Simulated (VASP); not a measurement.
Input of a VASP 6.6.1 run:

INCAR

```
PREC     = Accurate       # precision mode
ENCUT    = 520            # plane-wave cutoff, eV
EDIFF    = 1E-6           # SCF threshold, eV
ISMEAR   = -1             # smearing method
SIGMA    = 0.05           # smearing width, eV
LREAL    = Auto         
LASPH    = T              # aspherical terms in the spheres
NELM     = 200            # most SCF steps
ALGO     = Normal         # electronic algorithm
ISIF     = 2              # what is computed and relaxed
LWAVE    = F              # write WAVECAR
LCHARG   = T              # write CHGCAR
ISPIN    = 2              # spin polarisation
MAGMOM   = 0 0 0 0 0 0 0 0 0 0 0 0 0 0 0 0 0 0 0 0 0 0 0.286 0.286 0 0 0 0 0.286 0 0 0 0 0 0.286 0 0 0.286 0 0 0 0 0 0.286 0 0 0 0 0.286 0.286 0 0 0 0 0.286 0.286 0 0 0 0 0 0 0 0.286 0.286 0 0 0 0 0.286 0.286 0 # initial moments
LORBIT   = 11             # projections on sites
GGA      = PS             # functional
LELF     = T              # ELF
LVHAR    = T            
ISYM     = -1           
NBANDS   = 246            # bands
GGA_COMPAT= F
```

Contents of KPOINTS:

```
explicit points
1
Reciprocal
  0.25000000   0.25000000   0.25000000 1
```

File POSCAR:

```
CdSi11O24
1.0
    8.3886930000      0.0000000000      0.0000000000
    0.0000000000      8.3886930000      0.0000000000
    0.0000000000      0.0000000000      8.0356430000
Si Cd O
22 2 48
Direct
    0.0008410000      0.0004410000      0.9989490000
    0.0004010000      0.0001400000      0.3333450000
    0.9999440000      0.9998290000      0.6677290000
    0.0016190000      0.5020020000      0.9945670000
    0.9991570000      0.4982510000      0.6721040000
    0.5008640000      0.0004840000      0.9989580000
    0.5003820000      0.0001160000      0.3333460000
    0.4999010000      0.9998060000      0.6677140000
    0.5016480000      0.5020250000      0.9945750000
    0.4991000000      0.4982470000      0.6721040000
    0.2475910000      0.2429920000      0.1640560000
    0.2473880000      0.2428610000      0.5036720000
    0.2515960000      0.2491660000      0.8341340000
    0.2533380000      0.7573210000      0.1629420000
    0.2531200000      0.7571760000      0.5027160000
    0.2491550000      0.7511630000      0.8325850000
    0.7476650000      0.2430770000      0.1639690000
    0.7474620000      0.2429540000      0.5037390000
    0.7515940000      0.2491400000      0.8340890000
    0.7534120000      0.7573940000      0.1629960000
    0.7532010000      0.7572610000      0.5026310000
    0.7491650000      0.7511280000      0.8325330000
    0.0003800000      0.5001590000      0.3333310000
    0.5004250000      0.5001340000      0.3333410000
    0.1557600000      0.1461790000      0.9963460000
    0.1456990000      0.1469090000      0.3331990000
    0.1555980000      0.1454910000      0.6711160000
    0.1521460000      0.6577450000      0.9961260000
    0.1769820000      0.6647840000      0.3326930000
    0.1512450000      0.6566220000      0.6684590000
    0.6557590000      0.1461950000      0.9963420000
    0.6457990000      0.1471060000      0.3331610000
    0.6555750000      0.1455310000      0.6710940000
    0.6521640000      0.6578150000      0.9960620000
    0.6770310000      0.6650420000      0.3327360000
    0.6512120000      0.6566570000      0.6683940000
    0.3495490000      0.3436240000      0.9982990000
    0.3237710000      0.3352410000      0.3339510000
    0.3485990000      0.3424700000      0.6705950000
    0.3451850000      0.8547700000      0.9955820000
    0.3550030000      0.8531330000      0.3335300000
    0.3449940000      0.8541060000      0.6703330000
    0.8495100000      0.3436460000      0.9982330000
    0.8238360000      0.3354800000      0.3339960000
    0.8486270000      0.3425220000      0.6705560000
    0.8451850000      0.8547980000      0.9955580000
    0.8551100000      0.8533540000      0.3334930000
    0.8450240000      0.8541070000      0.6703250000
    0.1058010000      0.3939520000      0.1375330000
    0.1008110000      0.3882040000      0.5295310000
    0.0984240000      0.4028660000      0.8337630000
    0.0980240000      0.9036650000      0.1644840000
    0.0978880000      0.9035860000      0.5018910000
    0.0951330000      0.9016730000      0.8329680000
    0.6060290000      0.3941870000      0.1375380000
    0.6005950000      0.3880610000      0.5295010000
    0.5984700000      0.4029020000      0.8337350000
    0.5980080000      0.9037060000      0.1645150000
    0.5978780000      0.9036600000      0.5018560000
    0.5951430000      0.9017040000      0.8329400000
    0.4029130000      0.0966110000      0.1648500000
    0.4027780000      0.0965540000      0.5021490000
    0.4056290000      0.0985860000      0.8337290000
    0.4002120000      0.6122160000      0.1371780000
    0.3947890000      0.6060920000      0.5291310000
    0.4022990000      0.5973970000      0.8329380000
    0.9029190000      0.0967030000      0.1648050000
    0.9027790000      0.0966230000      0.5021990000
    0.9056560000      0.0986340000      0.8337080000
    0.8999440000      0.6120190000      0.1371080000
    0.8949760000      0.6062950000      0.5291670000
    0.9023180000      0.5973800000      0.8329070000
```

Potentials or basis: VASP PAW PBE potentials, release 64 (Si, Cd, O).

The run is started by

```sh
$ cat potpaw_PBE.64/Si/POTCAR potpaw_PBE.64/Cd/POTCAR potpaw_PBE.64/O/POTCAR > POTCAR
$ mpirun -np 1 vasp_std > vasp.out
```

Task: Predict the pressure.

Result: 16.3 GPa.

Task: Estimate the site moments.

Result: Si +0.00, -0.00 (each value once); Cd +0.20; O +0.01, +0.07, +0.11, +0.12, +0.00, -0.00 (each value once) μB.

Task: Predict the largest force.

Result: 0.280 eV/Å.

Stress tensor (GPa, compression positive):
```
14.55  4.07  0.15
 4.07 13.38 -0.04
 0.15 -0.04 21.07
```

Caveat: the PAW data sets were made with another functional, which shifts forces and pressure a little.

Run time: the PBEsol single point behind this (72 atoms in its input) took 11 min (wall time) on one MPI rank of AMD EPYC 7R13 (Zen 3). The host was shared with other jobs.
